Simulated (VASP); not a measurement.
Input of a VASP 6.6.1 run:

Contents of INCAR:

```
SYSTEM = HfGa15O24
PREC     = Accurate       ! precision mode
ENCUT    = 520            ! plane-wave cutoff, eV
EDIFF    = 1E-6           ! SCF threshold, eV
ISMEAR   = 0              ! smearing method
SIGMA    = 0.01           ! smearing width, eV
LREAL    = Auto         
LASPH    = .TRUE.         ! aspherical terms in the spheres
NELM     = 200            ! most SCF steps
ALGO     = Normal         ! electronic algorithm
ISIF     = 2              ! what is computed and relaxed
LWAVE    = .FALSE.        ! write WAVECAR
LCHARG   = .FALSE.        ! write CHGCAR
ISPIN    = 2              ! spin polarisation
MAGMOM   = 0 0.01 0.01 0.01 0.01 0.01 0.01 0.01 0.01 0.01 0.01 0.01 0.01 0.01 0.02 0.01 0.02 0.02 0.02 0.01 0.02 0.02 0.02 0.02 0.02 0.02 0.02 0.02 0.02 0.02 0.02 0.02 0.01 0.02 0.02 0.02 0.02 0.02 0.02 0.02 ! initial moments
LORBIT   = 11             ! projections on sites
NUPDOWN  = 1.0            ! fixed moment
LMAXMIX  = 4              ! l up to which the mixer works
GGA      = PE             ! functional
NBANDS   = 204            ! bands
GGA_COMPAT= .FALSE.
```

File KPOINTS:

```
Automatic mesh
0
Gamma
  1 1 1
  0.25 0.25 0.25
```

File POSCAR:

```
HfGa15O24
1.0
    2.5289754451      1.4601046709      4.5413080054
   -5.0579508901      2.9202093417      9.0826160107
    0.0000000000     -5.8404185822      9.0826160433
Hf Ga O
1 15 24
Direct
    0.8536199739      0.4297394350      0.4284565916
    0.6519471837      0.3192445386      0.3137855470
    0.1458091779      0.0713425500      0.0709950769
    0.3578391789      0.1773240354      0.1757452448
    0.8610809830      0.4269654435      0.9274351713
    0.6476077764      0.3178185988      0.8283588633
    0.1502417918      0.0615450977      0.5763860212
    0.3599960514      0.1743255999      0.6791619482
    0.8589717939      0.9283054417      0.4271957199
    0.6368557488      0.8297701864      0.3217897086
    0.1521003569      0.5762009805      0.0606186969
    0.3544308223      0.6819490842      0.1746538209
    0.8533994304      0.9288488691      0.9286034570
    0.6423058927      0.8217533205      0.8222688403
    0.1211761991      0.5766646273      0.5750648226
    0.3486774948      0.6777432985      0.6791204797
    0.7505038372      0.2240987717      0.0266134265
    0.4451453598      0.0292837677      0.3739893465
    0.0539429265      0.3780528188      0.2167902225
    0.2653475819      0.2737935607      0.4714194060
    0.9510813228      0.1239187009      0.2749332938
    0.5491424099      0.4753111550      0.1236763494
    0.7568357183      0.2179936504      0.5255014368
    0.4472692065      0.0252837179      0.8752312814
    0.0593872756      0.3732918201      0.7216437763
    0.2512660686      0.2748522651      0.9738978594
    0.9486397483      0.1251914354      0.7739868638
    0.5476274661      0.4713147283      0.6335129875
    0.7501742418      0.7234856440      0.0262335766
    0.4340134048      0.5280390108      0.3761493751
    0.0527945578      0.8760461019      0.2238081836
    0.2499583900      0.7742335460      0.4741728325
    0.9420361929      0.6340365290      0.2729450553
    0.5533906905      0.9747216743      0.1242073383
    0.7392357157      0.7261754651      0.5262607299
    0.4530626381      0.5257956587      0.8714447480
    0.0507143522      0.8717320111      0.7263642539
    0.2496708073      0.7765872076      0.9725347648
    0.9436720694      0.6249708889      0.7761961406
    0.5534394902      0.9721135910      0.6248764004
```

Potentials or basis: VASP PAW PBE potentials, release 64 (Hf_pv, Ga_d, O).

Launch:

```bash
$ cat potpaw_PBE.64/Hf_pv/POTCAR potpaw_PBE.64/Ga_d/POTCAR potpaw_PBE.64/O/POTCAR > POTCAR
$ mpirun -np 1 vasp_std > vasp.out
```

**Question.** Estimate the largest force.

**Answer.** 0.195 eV/Å.

**Question.** Estimate the pressure.

**Answer.** 7.6 GPa.

Forces in eV/Å, atoms in the order of the input:
```
Hf  -0.004  0.008 -0.125
Ga  -0.003 -0.008  0.016
Ga   0.001  0.002 -0.010
Ga  -0.003 -0.003  0.018
Ga   0.001 -0.003  0.008
Ga   0.001  0.007 -0.020
Ga  -0.013  0.010 -0.007
Ga  -0.003  0.008  0.013
Ga   0.000  0.003  0.011
Ga   0.003 -0.005 -0.018
Ga  -0.002 -0.018 -0.011
Ga   0.003 -0.001  0.016
Ga  -0.003  0.001  0.010
Ga   0.003  0.000 -0.012
Ga   0.021  0.010 -0.011
Ga  -0.003  0.003  0.009
O    0.002 -0.005  0.010
O   -0.001  0.002  0.007
O   -0.054 -0.095  0.108
O   -0.174  0.006 -0.074
O   -0.003 -0.012  0.005
O    0.004  0.005  0.008
O   -0.058  0.090  0.105
O    0.009  0.006  0.004
O   -0.004 -0.005 -0.002
O    0.006  0.006 -0.002
O    0.007  0.001  0.011
O    0.091  0.152 -0.082
O   -0.005 -0.001 -0.002
O    0.116 -0.004  0.108
O    0.005 -0.001  0.001
O    0.001  0.003  0.001
O    0.084 -0.154 -0.083
O   -0.009  0.002 -0.001
O   -0.001  0.001  0.003
O   -0.005  0.002 -0.001
O   -0.001  0.001 -0.009
O    0.000 -0.003  0.002
O   -0.006 -0.003  0.005
O   -0.003 -0.007 -0.006
```

Caveat: the k points lie up to 1.17 Å⁻¹ apart, too coarse for converged energies, forces and pressures; the total moment is fixed, so each spin has its own Fermi level and the state may be an excited one.

The PBE single point behind this (40 atoms in its input) took 16 min (wall time) on one MPI rank of AMD EPYC 7R13. The host was shared, so the time is rough.
